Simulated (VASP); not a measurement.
Write the native input for VASP 6.6.1 that does the following.

```
Task                   : single point
Functional             : r2SCAN
Potentials or basis    : VASP PAW PBE potentials, release 64 (Se)
Cutoff                 : 520 eV
k mesh                 : 6 × 6 × 6
Occupations            : gaussian, width 0.02 eV
Spin                   : no spin polarisation
Dipole correction      : no
Further INCAR settings : ALGO = Normal; EDIFF = 1e-06; NBANDS = 16
```

Se:

```xyz
3
Lattice="4.5681 0.0000 0.0000 -2.2840 3.9561 0.0000 0.0000 0.0000 4.9883" Properties=species:S:1:pos:R:3 pbc="T T T"
Se    0.9765    0.0000    0.8314
Se   -0.4883    0.8457    4.1570
Se    1.7958    3.1104    2.4942
```

One way to write it, as run:

POSCAR

```
Se
1.0
    4.5680719418      0.0000000000      0.0000000000
   -2.2840359709      3.9560663479      0.0000000000
    0.0000000000      0.0000000000      4.9883475080
Se
3
Direct
    0.2137756186      0.0000000000      0.1666666667
    0.0000000000      0.2137756186      0.8333333333
    0.7862243814      0.7862243814      0.5000000000
```

INCAR.step1

```
SYSTEM = Se
  ALGO = Normal
  EDIFF = 1E-4
  ENCUT = 520
  GGA = PE
  ISMEAR = 0
  LASPH = .True.
  LCHARG = .False.
  LREAL = .False.
  LWAVE = .True.
  NBANDS = 16
  NELM = 80
  PREC = Accurate
  SIGMA = 0.02
```

INCAR.step2

```
SYSTEM = Se
  ALGO = Normal
  EDIFF = 1E-6
  ENCUT = 520
  ISIF = 2
  ISMEAR = 0
  ISTART = 1
  LASPH = .True.
  LCHARG = .False.
  LMIXTAU = .True.
  LREAL = .False.
  LWAVE = .False.
  METAGGA = R2SCAN
  NBANDS = 16
  NELM = 80
  PREC = Accurate
  SIGMA = 0.02
```

KPOINTS

```
k-points
0
Gamma
  6 6 6
  0 0 0
```

Potentials or basis: VASP PAW PBE potentials, release 64 (Se).

Launch:

```sh
$ cat potpaw_PBE.64/Se/POTCAR > POTCAR
$ cp INCAR.step1 INCAR
$ mpirun -np 1 vasp_std > vasp.out
$ cp INCAR.step2 INCAR
$ mpirun -np 1 vasp_std > vasp.out
```

It gave:

```yaml
Pressure: -0.2 GPa
Largest_force: 0.008 eV/Å
Band_gap_on_the_k_mesh: 1.37 eV (least direct gap 1.65 eV)
```

Caveat: the PAW data sets were made with another functional, which shifts forces and pressure a little.

Run time: 2.6 min on 1 thread of Intel(R) Xeon(R) Platinum 8259CL CPU @ 2.50GHz (Skylake/Cascade Lake) (shared host), peak memory 0.23 GiB.
